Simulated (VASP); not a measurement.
Here is a VASP 6.6.1 calculation.

The input INCAR:

```
ALGO = Normal ; DIPOL = 0.5 0.5 0.662
EDIFF = 1E-6 ; ENCUT = 420
GGA = PE ; GGA_COMPAT = False
IDIPOL = 3 ; ISIF = 2
ISMEAR = 0 ; LASPH = True
LCHARG = False ; LDIPOL = True
LREAL = False ; LWAVE = False
NBANDS = 26 ; NELM = 120
NELMDL = -8 ; PREC = Accurate
SIGMA = 0.04
```

Contents of KPOINTS:

```
k-points
0
Gamma
  6 6 1
```

File POSCAR:

```
BP
1.0
    0.0000000295      6.3100426063      0.0000000000
   -5.4646572108     -3.1550212776      0.0000000000
    0.0000000000      0.0000000000     21.0600000000
B P
4 4
Direct
    0.1666666667      0.3333333333      0.6616511949
    0.1667243318      0.8333698757      0.6616511148
    0.6666981280      0.3333386598      0.6616707847
    0.6667034350      0.8333125680      0.6616511224
    0.3333685494      0.1666818110      0.6616003457
    0.3333648898      0.6666719067      0.6615243490
    0.8333548611      0.1666658513      0.6616003388
    0.8333710223      0.6666682337      0.6616002213
```

Potentials or basis: VASP PAW PBE potentials, release 64 (B, P).

Launch:

```console
$ cat potpaw_PBE.64/B/POTCAR potpaw_PBE.64/P/POTCAR > POTCAR
$ mpirun -np 1 vasp_std > vasp.out
```

**Question.** What does it give for the band gap on the k mesh?

**Answer.** 0.85 eV.

**Question.** Estimate the largest force.

**Answer.** 0.005 eV/Å.

Forces on the atoms (eV/Å):
```
B   -0.001  0.004 -0.003
B    0.004 -0.001 -0.003
B    0.000  0.000 -0.004
B   -0.003 -0.003 -0.003
P   -0.002 -0.002  0.003
P    0.000  0.000  0.005
P    0.003 -0.001  0.003
P   -0.001  0.003  0.003
```

Run time: the PBE single point behind this (8 atoms in its input) took 6.9 min on one MPI rank of Intel Xeon 8259CL. The host was shared, so the time is rough.
